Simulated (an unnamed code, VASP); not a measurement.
## NaI: VASP beside the unnamed code

File INCAR:

```
PREC = Accurate ; ENCUT = 500
EDIFF = 1E-6 ; ISMEAR = 0
SIGMA = 0.05 ; LREAL = False
LASPH = True ; NELM = 120
ALGO = Normal ; ISIF = 2
LWAVE = False ; LCHARG = False
GGA = PE ; NBANDS = 14
GGA_COMPAT = False
```

The input KPOINTS:

```
Automatic mesh
0
Gamma
  6 6 6
```

The input POSCAR:

```
NaI
1.0
    0.0000000000      3.2364000000      3.2364000000
    3.1150350000      0.0000000000      3.2364000000
    3.1150350000      3.2364000000      0.0000000000
Na I
1 1
Direct
    0.0000000000      0.0000000000      0.0000000000
    0.5000000000      0.5000000000      0.5000000000
```

Input for the unnamed code:

```yaml
crystal:
  lattice:
    - [0.0, 3.2364, 3.2364]
    - [3.115035, 0.0, 3.2364]
    - [3.115035, 3.2364, 0.0]
  atoms:
    - { symbol: Na, position: [0.0, 0.0, 0.0] }
    - { symbol: I, position: [0.5, 0.5, 0.5] }
basis:
  ecutwfc: 420
kpoints:
  mp_grid: { grid: [6, 6, 6] }
hamiltonian:
  xc: pbe
scf:
  occupations: { method: gaussian, width: 0.05 }
output:
  forces: true
  stress: true
  eigenvalues: true
```

Change from the starting cell: strain -0.0375 x Voigt [1, 0, 0, 0, 0, 0], atoms carried along.

Alike in both runs: task single point; functional PBE; k mesh 6 × 6 × 6; occupations gaussian, width 0.05 eV; no spin polarisation.

|  | VASP | unnamed code |
| --- | --- | --- |
| version | VASP 6.6.1 | unnamed code |
| potentials or method | VASP PAW PBE potentials, release 64 (Na_pv, I) | scalar-relativistic, plane waves, PAW |
| plane-wave cutoff (eV) | 500 | 420 |
| valence electrons in the cell | 14 | 26 |

VASP gave:

* gap on the k mesh at the Fermi level (eV): 3.73
* least direct gap on the mesh (eV): 3.73
* pressure (GPa): 1.2
* traceless stress, the component that is largest in VASP (GPa): 0.86

Task: Estimate the unnamed code's values.

Result: gap on the k mesh at the Fermi level (eV): 3.74; least direct gap on the mesh (eV): 3.74; pressure (GPa): 1.2; traceless stress, the component that is largest in VASP (GPa): 0.85.

VASP's potentials hold 14 valence electrons a cell and the unnamed code's 26, so a difference there can come from the potentials and not from the codes.

Spin-orbit coupling is off throughout.

Run times:

- unnamed code: 2.2 s of wall time on 1 thread of an Arm Neoverse V2, started by `dft run input.yaml --threads 1 --pin off --max-ram 2560MiB --backend cpu --events-out ev --progress --plain --runs-dir out`.

Each run was timed once on a shared host, so it is rough. A run may also have computed things that aren't shown. The unnamed code was a development build.
